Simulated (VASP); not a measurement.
Input of a VASP 6.6.1 run:

INCAR

```
SYSTEM = SiF4
PREC     = Accurate       ! precision mode
ENCUT    = 520            ! plane-wave cutoff, eV
EDIFF    = 1E-6           ! SCF threshold, eV
ISMEAR   = 0              ! smearing method
SIGMA    = 0.1            ! smearing width, eV
LREAL    = .False.        ! projectors in reciprocal space
LASPH    = .True.         ! aspherical terms in the spheres
NELM     = 120            ! most SCF steps
ALGO     = Normal         ! electronic algorithm
ISIF     = 2              ! what is computed and relaxed
LWAVE    = .False.        ! write WAVECAR
LCHARG   = .False.        ! write CHGCAR
LDIPOL   = .True.       
IDIPOL   = 3            
DIPOL    = 0.5 0.5 0.685
GGA      = PE             ! functional
IVDW     = 12             ! dispersion correction
NBANDS   = 24             ! bands
GGA_COMPAT= .False.      
NELMDL   = -8
```

The input KPOINTS:

```
regular mesh
0
Gamma
  4 4 1
  0 0 0
```

File POSCAR:

```
SiF4
1.0
    5.7606628201      0.0000000000      0.0000000000
   -2.8803314101      4.9888803449      0.0000000000
    0.0000000000      0.0000000000     24.5164614965
Si F
1 4
Direct
   -0.1993034673      0.2550771372      0.6846445022
   -0.3673229761      0.3406209478      0.7217951189
   -0.0292262988      0.1702698918      0.7213318025
   -0.0034548179      0.5008569075      0.6479508731
   -0.3968701255      0.0088281180      0.6482621085
```

Potentials or basis: VASP PAW PBE potentials, release 64 (Si, F).

Command:

```sh
$ cat potpaw_PBE.64/Si/POTCAR potpaw_PBE.64/F/POTCAR > POTCAR
$ mpirun -np 1 vasp_std > vasp.out
```

(1) What does it give for the gap between the frontier levels?

(2) Estimate the dispersion energy per atom.

(3) What does it give for the largest force?

## Answers

(1) 8.40 eV.

(2) -0.021 eV.

(3) 0.251 eV/Å.

Run time: the PBE+D3(BJ) single point behind this (5 atoms in its input) took 10 min of wall time on one MPI rank of virtual AMD Turin. The host was shared with other jobs.
